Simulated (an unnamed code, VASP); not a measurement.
**MgO: VASP beside the unnamed code**

```
CELL_PARAMETERS angstrom
3.28822 0.00000 0.00000
-1.64411 2.84768 0.00000
0.00000 0.00000 5.03437
ATOMIC_POSITIONS crystal
Mg 0.33333 0.66667 0.99016
Mg 0.66667 0.33333 0.49016
O 0.33333 0.66667 0.38484
O 0.66667 0.33333 0.88484
```

Alike in both runs: task single point; functional r2SCAN; k mesh 6 × 6 × 4; occupations gaussian, width 0.2 eV; no spin polarisation.

|  | VASP | unnamed code |
| --- | --- | --- |
| version | VASP 6.6.1 | unnamed code |
| potentials or method | VASP PAW PBE potentials, release 64 (Mg, O) | plane waves |
| plane-wave cutoff (eV) | 660 | 500 |
| valence electrons in the cell | 16 | 32 |

|  | VASP | unnamed code | unnamed code less VASP |
| --- | --- | --- | --- |
| gap on the k mesh at the Fermi level (eV) | 4.21 | 4.22 | +0.013 |
| pressure (GPa) | -0.8 | 0.0 | +0.79 |

VASP's potentials were made for PBE, not for r2SCAN. VASP's potentials hold 16 valence electrons a cell and the unnamed code's 32, so a difference there can come from the potentials and not from the codes.

How long it took:

|  | VASP | unnamed code |
| --- | --- | --- |
| wall time | not given | 2.6 s |
| run on | 1 core | 4 threads |
| processor | Intel Xeon 8259CL | Arm Neoverse N1 |
| launch command | `mpirun -np 1 vasp_std > vasp.out` | `dft run input.yaml --threads 4 --pin off --max-ram 3686MiB --backend cpu --events-out ev --progress --plain --runs-dir out` |

Each time is that of a single run on a host shared with other jobs, which can slow it. A run may also have computed things that aren't shown. The unnamed code was a development build. These times show the scale of the cost.
